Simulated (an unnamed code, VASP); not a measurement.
# One calculation of Cd, two programs

```xyz
1
Lattice="2.9936 0.0000 0.0000 0.0000 2.9936 0.0000 0.0000 0.0000 2.9936" Properties=species:S:1:pos:R:3 pbc="T T T"
Cd    0.0000    0.0000    0.0000
```

Alike in both runs: functional PBE; k mesh 14 × 14 × 14; occupations fermi-dirac, width 0.05 eV; non-collinear spin, spin-orbit coupling.

The unnamed code relaxed the structure, and its values are those at the end. VASP's run is a single point on that final structure, the one shown.

|  | VASP | unnamed code |
| --- | --- | --- |
| version | VASP 6.6.1 | unnamed code |
| potentials or method | VASP PAW PBE potentials, release 64 (Cd), cutoff 520 eV | all-electron LAPW |

```tsv
	VASP	unnamed code	unnamed code less VASP
pressure (GPa)	0.2	0.0	-0.22
```

The unnamed code ran all-electron here, and VASP with PAW potentials.

Run times:

|  | unnamed code | VASP |
| --- | --- | --- |
| wall time | 118 s | not given |
| run on | 2 threads | 1 core |
| processor | Arm Neoverse N1 | Intel Xeon Platinum 8488C (Sapphire Rapids) |
| launch command | `dft run input.yaml --threads 2 --pin off --max-ram 6144MiB --backend cpu --events-out ev --progress --plain --runs-dir out` | `mpirun -np 1 vasp_ncl > vasp.out` |

Each run was timed once on a host shared with other jobs, which can slow it. The unnamed code's time covers its whole relaxation, of 2 steps. The unnamed code was a development build.
